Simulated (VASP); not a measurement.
# BaS (Fm-3m) in VASP: G0W0 quasiparticle levels with PBE

Aim: the G0W0 quasiparticle levels of BaS with PBE.

All numbers are computed with VASP 6.6.1; they aren't measurements. Logs are shortened: lines on timing, memory, paths and dates and some standing lists are left out, and cuts for length are marked.

### 1 The cell of the first run

Symmetry: Fm-3m, No. 225, cubic system. The conventional cell has a = 6.424 Å, b = 6.424 Å, c = 6.424 Å, α = 90.00°, β = 90.00°, γ = 90.00°. Ba (site symmetry m-3m) has 6 S at 3.21 Å within 4.2 Å. S (site symmetry m-3m) has 6 Ba at 3.21 Å within 4.2 Å.

### 2 G0W0 quasiparticle levels, PBE

The input, POSCAR:

```
BaS
1.0
    0.0000000000      3.2119099264      3.2119099264
    3.2119099264      0.0000000000      3.2119099264
    3.2119099264      3.2119099264      0.0000000000
Ba S
1 1
Direct
    0.0000000000      0.0000000000      0.0000000000
    0.5000000000      0.5000000000      0.5000000000
```

The input, INCAR.step1:

```
  PREC = Accurate
  ENCUT = 500
  EDIFF = 1E-8
  ISMEAR = 0
  SIGMA = 0.01
  LREAL = False
  LASPH = True
  NELM = 100
  ALGO = Normal
  LWAVE = True
  LCHARG = False
  GGA = PE
```

The input, INCAR.step2:

```
  PREC = Accurate
  ENCUT = 500
  EDIFF = 1E-8
  ISMEAR = 0
  SIGMA = 0.01
  LREAL = False
  LASPH = True
  NELM = 1
  ALGO = Exact
  LWAVE = True
  LCHARG = False
  GGA = PE
  NBANDS = 96
  LOPTICS = True
  ISTART = 1
```

The input, INCAR.step3:

```
  PREC = Accurate
  ENCUT = 500
  EDIFF = 1E-8
  ISMEAR = 0
  SIGMA = 0.01
  LREAL = False
  LASPH = True
  ALGO = EVGW0
  LWAVE = False
  LCHARG = False
  GGA = PE
  NELMGW = 1
  NBANDS = 96
  ENCUTGW = 150.0
  NOMEGA = 48
  PRECFOCK = Fast
  ISTART = 1
  NBANDSGW = 16
```

The input, KPOINTS:

```
regular mesh
0
Gamma
  4 4 4
```

Potentials or basis: VASP PAW PBE potentials, release 64 (Ba_sv_GW, S_GW).

Command:

```console
$ cat potpaw_PBE.64/Ba_sv_GW/POTCAR potpaw_PBE.64/S_GW/POTCAR > POTCAR
$ cp INCAR.step1 INCAR
$ mpirun -np 1 vasp_std > vasp.out
$ cp INCAR.step2 INCAR
$ mpirun -np 1 vasp_std > vasp.out
$ cp INCAR.step3 INCAR
$ mpirun -np 1 vasp_std > vasp.out
```

OUTCAR:

```text
PREC = Accurate
   ENCUT = 500
   EDIFF = 1E-8
   ISMEAR = 0
   LREAL = False
   LASPH = True
   GGA = PE
   NELMGW = 1
   ENCUTGW = 150.0
   PRECFOCK = Fast
   ISTART = 1

 ion  position               nearest neighbor table
   1  0.000  0.000  0.000-
   2  0.500  0.500  0.500-

  LATTYP: Found a face centered cubic cell.
 ALAT       =     6.4238198528

  Lattice vectors:

 A1 = (   0.0000000000,   3.2119099264,   3.2119099264)
 A2 = (   3.2119099264,   0.0000000000,   3.2119099264)
 A3 = (   3.2119099264,   3.2119099264,   0.0000000000)

Analysis of symmetry for initial positions (statically):
=====================================================================
 Subroutine PRICEL returns:
 Original cell was already a primitive cell.

 Routine SETGRP: Setting up the symmetry group for a
 face centered cubic supercell.

 Subroutine GETGRP returns: Found 48 space group operations
 (whereof 48 operations were pure point group operations)
 out of a pool of 48 trial point group operations.

The static configuration has the point symmetry O_h .

Analysis of symmetry for dynamics (positions and initial velocities):
=====================================================================
 Subroutine PRICEL returns:
 Original cell was already a primitive cell.

 Routine SETGRP: Setting up the symmetry group for a
 face centered cubic supercell.

 Subroutine GETGRP returns: Found 48 space group operations
 (whereof 48 operations were pure point group operations)
 out of a pool of 48 trial point group operations.

The dynamic configuration has the point symmetry O_h .

 Subroutine INISYM returns: Found 48 space group operations
 (whereof 48 operations are pure point group operations),
 and found     1 'primitive' translations

----------------------------------------------------------------------------------------

                                     Primitive cell

  volume of cell :      66.2705

  direct lattice vectors                    reciprocal lattice vectors
     0.000000000  3.211909926  3.211909926    -0.155670617  0.155670617  0.155670617
     3.211909926  0.000000000  3.211909926     0.155670617 -0.155670617  0.155670617
     3.211909926  3.211909926  0.000000000     0.155670617  0.155670617 -0.155670617

  length of vectors
     4.542326579  4.542326579  4.542326579     0.269629418  0.269629418  0.269629418

  position of ions in fractional coordinates (direct lattice)
     0.000000000  0.000000000  0.000000000
     0.500000000  0.500000000  0.500000000

  ion indices of the primitive-cell ions
   primitive index   ion index
                 1           1
                 2           2

----------------------------------------------------------------------------------------

 KPOINTS: regular mesh

Automatic generation of k-mesh.
 Grid dimensions read from file:
 generate k-points for:    4    4    4

 Generating k-lattice:

  Cartesian coordinates                     Fractional coordinates (reciprocal lattice)
    -0.038917654  0.038917654  0.038917654     0.250000000  0.000000000  0.000000000
     0.038917654 -0.038917654  0.038917654     0.000000000  0.250000000  0.000000000
     0.038917654  0.038917654 -0.038917654     0.000000000  0.000000000  0.250000000

  Length of vectors
     0.067407354  0.067407354  0.067407354

  Shift w.r.t. Gamma in fractional coordinates (k-lattice)
     0.000000000  0.000000000  0.000000000

 Subroutine IBZKPT returns following result:
 ===========================================

 Found      8 irreducible k-points:

 Following reciprocal coordinates:
            Coordinates               Weight
  0.000000  0.000000  0.000000      1.000000
  0.250000  0.000000  0.000000      8.000000
  0.500000  0.000000  0.000000      4.000000
  0.250000  0.250000  0.000000      6.000000
  0.500000  0.250000  0.000000     24.000000
 -0.250000  0.250000  0.000000     12.000000
  0.500000  0.500000  0.000000      3.000000
 -0.250000  0.500000  0.250000      6.000000
   k-points           NKPTS =      8   k-points in BZ     NKDIM =     64   number of bands    NBANDS=     96
   number of dos      NEDOS =    301   number of ions     NIONS =      2
   total plane-waves  NPLWV =  46656
   dimension x,y,z NGX =    36 NGY =   36 NGZ =   36
   dimension x,y,z NGXF=    72 NGYF=   72 NGZF=   72
   ions per type =               1   1
   NGX,Y,Z   is equivalent  to a cutoff of  13.18, 13.18, 13.18 a.u.
   NGXF,Y,Z  is equivalent  to a cutoff of  26.35, 26.35, 26.35 a.u.
 SYSTEM =  unknown system
   PREC   = accura    normal or accurate (medium, high low for compatibility)
   ISTART =      1    job   : 0-new  1-cont  2-samecut
   ICHARG =      0    charge: 1-file 2-atom 10-const
   ISPIN  =      1    spin polarized calculation?
   LNONCOLLINEAR =      F non collinear calculations
   LSORBIT =      F    spin-orbit coupling
   LASPH  =      T    aspherical Exc in radial PAW
   ENCUT  =  500.0 eV  36.75 Ry    6.06 a.u.   8.28  8.28  8.28*2*pi/ulx,y,z
   NELM   =     60;   NELMIN=  2; NELMDL=  0     # of ELM steps
   EDIFF  = 0.1E-07   stopping-criterion for ELM
   LREAL  =      F    real-space projection
   EDIFFG = 0.1E-06   stopping-criterion for IOM
   NSW    =      0    number of steps for IOM
   IBRION =     -1    ionic relax: 0-MD 1-quasi-New 2-CG
   NFREE  =      0    steps in history (QN), initial steepest desc. (CG)
   ISIF   =      0    stress and relaxation
   ISYM   =      3    0-nonsym 1-usesym 2-fastsym
   POTIM  = 0.5000    time-step for ionic-motion
   TEBEG  =    0.0;   TEEND  =   0.0 temperature during run
   PSTRESS=    0.0 pullay stress
   NELECT =      16.0000    total number of electrons
   NUPDOWN=      -1.0000    fix difference up-down
   EMIN   =  10.00;   EMAX   =-10.00  energy-range for DOS
   EFERMI =   0.00;   METHOD = LEGACY
   ISMEAR =     0;   SIGMA  =   0.01  broadening in eV -4-tet -1-fermi 0-gaus
   EFERMI_NEDOS =   21; number of points for ismear=-14 and -15
   IALGO  =     38    algorithm
   IMIX   =      4    mixing-type and parameters
     AMIX     =   0.40;   BMIX     =  1.00
     AMIX_MAG =   1.60;   BMIX_MAG =  1.00
  volume/ion in A,a.u.               =      33.14       223.61
  Fermi-wavevector in a.u.,A,eV,Ry     =   1.019393  1.926373 14.138647  1.039161
  Thomas-Fermi vector in A             =   2.152904
   LORBIT       =      0    0 simple, 1 ext, 2 COOP (PROOUT), +10 PAW based schemes
   GGA     = PE    functional components
   LHFCALC =     T    Hartree Fock is set to
   PRECFOCK=fast      Normal, Fast or Accurate (Low or Medium for compatibility)
   ENCUT4O =  -1.0   cutoff for four orbital integrals eV
   NKREDX  =     1    reduce k-point grid by
   NKREDY  =     1    reduce k-point grid by
   NKREDZ  =     1    reduce k-point grid by
   AEXX    =    1.0000 exact exchange contribution
   HFSCREEN=    0.0000 screening length (either q_TF or 0.3 A-1)
   HFSCREENC=   0.0000 screening length for correlation (either q_TF or 0.3 A-1)
   ENCUTFOCK=  -1.0 apply spherical cutoff to Coloumb kernel
   IVDW    =     0    specifies the selected vdW correction
   LEPSILON=     F    determine dielectric tensor
   LRPA    =     F    only Hartree local field effects (RPA)
   LRPAFORCE           =     F    calculate RPA forces
   ENCUTGW             = 150.0    cutoff for response function in eV
   ENCUTGWSOFT         = 120.0    soft cutoff for Coulomb kernel in GW response function in eV
   ENCUTLF             =  -1.0    cutoff for local field effects
   NELMGW              =     1    number of iterations in solving QP/BSE equation
   NELMHF              =     1    number of iterations in the inner HF iteration
   NKREDLFX            =     1    NKREDLFY  =   1   NKREDLFZ  =   1
 non-spin polarized calculation
 Gauss-broadening in eV      SIGMA  =   0.01
  energy-cutoff  :      500.00
  volume of cell :       66.27
 maximum number of plane-waves:      1700
 NGX is ok and might be reduce to    36
  NGX = 18; NGY = 18; NGZ = 18
   NGX = 17   NGY = 17   NGZ = 17
 maximum number of plane-waves:       290

 QP shifts <psi_nk| G(iteration)W_0 |psi_nk>: iteration 1
 for sc-GW calculations column KS-energies equals QP-energies in previous step
 and V_xc(KS)=  KS-energies - (<T + V_ion + V_H > + <T+V_H+V_ion>^1  + <V_x>^1)

 k-point   1 :       0.0000    0.0000    0.0000
  band No.  KS-energies  QP-energies   sigma(KS)   V_xc(KS)     V^pw_x(r,r')   Z            occupation Imag(sigma)

      1     -23.0974     -23.7251     -16.1673     -15.1534     -24.3933       0.6191       2.0000       1.2329
      2      -8.1593      -9.4496     -15.6255     -13.9336     -19.0188       0.7626       2.0000       0.2616
      3      -8.1593      -9.4496     -15.6255     -13.9336     -19.0188       0.7626       2.0000       0.2616
      4      -8.1593      -9.4496     -15.6255     -13.9336     -19.0188       0.7626       2.0000       0.2616
      5      -7.3579      -8.0103     -14.2962     -13.3348     -21.0094       0.6785       2.0000       1.1763
      6       2.9100       2.1952     -13.5548     -12.5995     -15.6315       0.7483       2.0000       0.1210
[... 8 lines left out ...]
     15      10.3554      11.9650      -6.6454      -8.7146      -1.7906       0.7779       0.0000      -0.2696
     16      12.8210      17.5659      -8.3711     -14.8083      -2.1958       0.7371       0.0000      -0.2349

 k-point   2 :       0.2500    0.0000    0.0000
  band No.  KS-energies  QP-energies   sigma(KS)   V_xc(KS)     V^pw_x(r,r')   Z            occupation Imag(sigma)

      1     -23.0769     -23.6982     -16.1757     -15.1758     -24.4022       0.6214       2.0000       1.2240
      2      -8.8483      -9.9044     -14.8099     -13.2999     -19.4843       0.6994       2.0000       0.5568
      3      -8.1777      -9.4683     -15.6029     -13.9096     -18.9871       0.7622       2.0000       0.2560
      4      -8.1777      -9.4683     -15.6029     -13.9096     -18.9871       0.7622       2.0000       0.2560
      5      -6.6253      -7.3965     -15.0944     -14.0171     -20.5458       0.7159       2.0000       0.8381
      6       1.8320       1.0002     -12.3550     -11.2328     -14.5101       0.7412       2.0000       0.1484
[... 8 lines left out ...]
     15      11.6340      14.4716      -7.7302     -11.4630      -2.3673       0.7602       0.0000      -0.2673
     16      12.3665      16.2353      -8.4091     -13.6034      -2.6324       0.7448       0.0000      -0.2438

 k-point   3 :       0.5000    0.0000    0.0000
  band No.  KS-energies  QP-energies   sigma(KS)   V_xc(KS)     V^pw_x(r,r')   Z            occupation Imag(sigma)

      1     -23.0563     -23.6722     -16.1838     -15.1985     -24.4112       0.6252       2.0000       1.2148
      2      -9.2403     -10.2400     -14.5475     -13.0700     -19.5014       0.6767       2.0000       0.6013
      3      -8.1957      -9.4860     -15.5814     -13.8865     -18.9562       0.7612       2.0000       0.2503
      4      -8.1957      -9.4860     -15.5814     -13.8865     -18.9562       0.7612       2.0000       0.2503
      5      -6.1846      -6.9345     -15.3494     -14.3102     -20.5366       0.7216       2.0000       0.7579
      6       1.0868       0.1706     -11.8697     -10.6215     -14.2724       0.7340       2.0000       0.1894
[... 74 lines left out ...]
      1     -23.0441     -23.6667     -16.1982     -15.2118     -24.4174       0.6312       2.0000       1.2222
      2      -8.6159      -9.9595     -15.1817     -13.4001     -18.7580       0.7541       2.0000       0.3440
      3      -8.3398      -9.6445     -15.4606     -13.7339     -18.9229       0.7556       2.0000       0.2912
      4      -8.3398      -9.6445     -15.4606     -13.7339     -18.9229       0.7556       2.0000       0.2912
      5      -7.2674      -7.8993     -14.4004     -13.4738     -21.1076       0.6820       2.0000       1.1633
      6       2.4401       1.6204     -13.2255     -12.1269     -15.4429       0.7462       2.0000       0.1310
[... 8 lines left out ...]
     15      10.7680      12.2155      -7.8678      -9.7616      -3.1108       0.7644       0.0000      -0.2895
     16      11.9607      15.7151      -8.0339     -13.0575      -2.2503       0.7473       0.0000      -0.2392

 k-point   8 :      -0.2500    0.5000    0.2500
  band No.  KS-energies  QP-energies   sigma(KS)   V_xc(KS)     V^pw_x(r,r')   Z            occupation Imag(sigma)

      1     -23.0437     -23.6658     -16.1960     -15.2124     -24.4174       0.6325       2.0000       1.2190
      2      -8.6611      -9.7498     -14.9919     -13.4545     -19.4330       0.7082       2.0000       0.5025
      3      -8.4804      -9.8013     -15.3130     -13.5590     -18.8310       0.7531       2.0000       0.3178
      4      -8.4804      -9.8013     -15.3130     -13.5590     -18.8310       0.7531       2.0000       0.3178
      5      -6.7611      -7.4992     -14.9983     -13.9530     -20.6572       0.7061       2.0000       0.8852
      6       1.8757       1.0593     -12.8032     -11.6947     -15.1079       0.7365       2.0000       0.1550
[... 8 lines left out ...]
     15      11.8485      15.0357      -8.0149     -12.2464      -2.4655       0.7532       0.0000      -0.2643
     16      12.1489      14.1248      -9.5998     -12.2520      -4.6345       0.7450       0.0000      -0.2820
```

Run time: 7.5 min. Hardware: 1 thread of Intel Xeon 8259CL, shared host; peak memory 0.84 GiB.

Results:

```
Band gap on the k mesh, mean-field level : 2.23 eV, indirect (least direct gap 2.34 eV)
Quasiparticle gap                        : 3.40 eV
Least direct quasiparticle gap           : 3.55 eV
```

Caveat: the k points lie up to 0.42 Å⁻¹ apart; bands, screening cutoff and mesh are small and nothing is extrapolated, so the quasiparticle values aren't converged; spin-orbit coupling is left out, which moves the levels of the heavy elements.
